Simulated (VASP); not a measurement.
Here is a VASP 6.6.1 calculation.

INCAR

```
SYSTEM = ZnSnN2
  PREC = Accurate
  ENCUT = 520
  EDIFF = 1E-6
  ISMEAR = -1
  SIGMA = 0.052
  LREAL = Auto
  LASPH = .TRUE.
  NELM = 80
  ALGO = Normal
  ISIF = 2
  LWAVE = .FALSE.
  LCHARG = .TRUE.
  GGA = PE
  LELF = .TRUE.
  LVHAR = .TRUE.
  NBANDS = 166
  LUSENCCL = .FALSE.
```

The input KPOINTS:

```
Automatic mesh
0
G
  2 2 2
  0 0 0
```

Contents of POSCAR:

```
ZnSnN2
1.0
    6.4131212297      0.0000000000      0.0000000000
    0.0000000000      6.4131212297      0.0000000000
    0.0000000000      0.0000000000      8.6284541642
Zn N Sn
8 16 8
Direct
    0.0040750828     -0.0051135787     -0.0007183210
    0.0075747827     -0.0109760907      0.5081124517
   -0.0004910246      0.5045457405     -0.0083407756
    0.0089463458      0.4855947500      0.5013564328
    0.4871579513      0.0219886690     -0.0049917400
    0.4914572619      0.0044486918      0.4851072881
    0.5127849423      0.5168667301      0.0097959609
    0.4807213040      0.4952806732      0.5039392824
   -0.0084829209     -0.0003611346      0.2477224726
    0.2373212583      0.2545674628     -0.0068129237
   -0.0155804009      0.0025329320      0.7492080130
    0.2131999304      0.2216303028      0.4851313944
   -0.0056822565      0.5033386840      0.2403141931
    0.2653325797      0.7315692051     -0.0040041935
   -0.0049350385      0.5003700827      0.7327325242
    0.2759766947      0.7290864826      0.4977368968
    0.4866436932     -0.0029536320      0.2435541709
    0.7471514772      0.2583851046     -0.0018025245
    0.4749306759      0.0052241333      0.7332872006
    0.7189346396      0.2961021524      0.4968546994
    0.5039611578      0.5105722912      0.2446886731
    0.7609193441      0.7645916589     -0.0038779832
    0.4963043557      0.5124877392      0.7503024153
    0.7582141091      0.7778012954      0.5044339249
    0.2628735587      0.2572644335      0.2504164661
    0.2399672398      0.2504402993      0.7460830037
    0.2527535255      0.7457992495      0.2520685581
    0.2572694233      0.7546802605      0.7479488072
    0.7480154870      0.2498476081      0.2554582731
    0.7330602107      0.2520426392      0.7490692860
    0.7568682746      0.7424102601      0.2557828967
    0.7539537811      0.7493845552      0.7592605669
```

Potentials or basis: VASP PAW PBE potentials, release 64 (Zn, N, Sn_d).

Run with:

```bash
$ cat potpaw_PBE.64/Zn/POTCAR potpaw_PBE.64/N/POTCAR potpaw_PBE.64/Sn_d/POTCAR > POTCAR
$ mpirun -np 1 vasp_std > vasp.out
```

Q: What does it give for the band gap on the k mesh?

A: 0.05 eV.

Q: Predict the pressure.

A: 9.7 GPa.

Forces on the atoms (eV/Å):
```
Zn  -0.098  0.464  0.336
Zn  -0.719 -0.541 -0.792
Zn   0.210 -0.288  0.351
Zn  -0.636  0.408 -0.681
Zn   0.266 -0.331  0.214
Zn   0.576 -0.461  0.960
Zn  -0.150 -0.336 -1.186
Zn   0.757  0.376  0.025
N    0.107 -0.130 -0.187
N    0.029 -0.647  0.659
N    0.513  0.241  0.171
N    0.516  0.548  1.362
N    0.423 -0.199  0.495
N   -0.332  0.618  0.214
N    0.204 -0.026  0.992
N   -0.779  0.065 -0.063
N    0.553  0.408 -0.104
N   -0.522  0.205  0.072
N    0.868  0.591  0.539
N   -0.074 -0.644  0.276
N   -0.321 -0.587  0.229
N   -0.008 -0.096  0.812
N    0.042 -0.721  0.290
N    0.343  0.544 -0.190
Sn  -1.447 -0.486 -1.621
Sn  -0.108  0.405  0.242
Sn  -0.731  0.699 -0.743
Sn  -0.594 -0.536  0.212
Sn   0.981 -0.556 -0.719
Sn   0.430 -0.024 -0.289
Sn   0.117  1.053  0.039
Sn  -0.417 -0.017 -1.915
```

Caveat: the k points lie up to 0.49 Å⁻¹ apart; the atoms stand as in a frame of molecular dynamics; semilocal functionals underestimate gaps, and a narrow one can read as zero; spin-orbit coupling is left out, which moves the levels of the heavy elements; forces of over 1 eV/Å act on the atoms, so gaps and moduli don't describe the material at rest. A k mesh can miss the band edges.

Cost: the PBE single point behind this (32 atoms in its input) took 90 s of wall time on one NVIDIA H100 GPU, with one MPI rank of AMD EPYC 7R13 (Zen 3). The host and GPU were shared, so the time is rough.
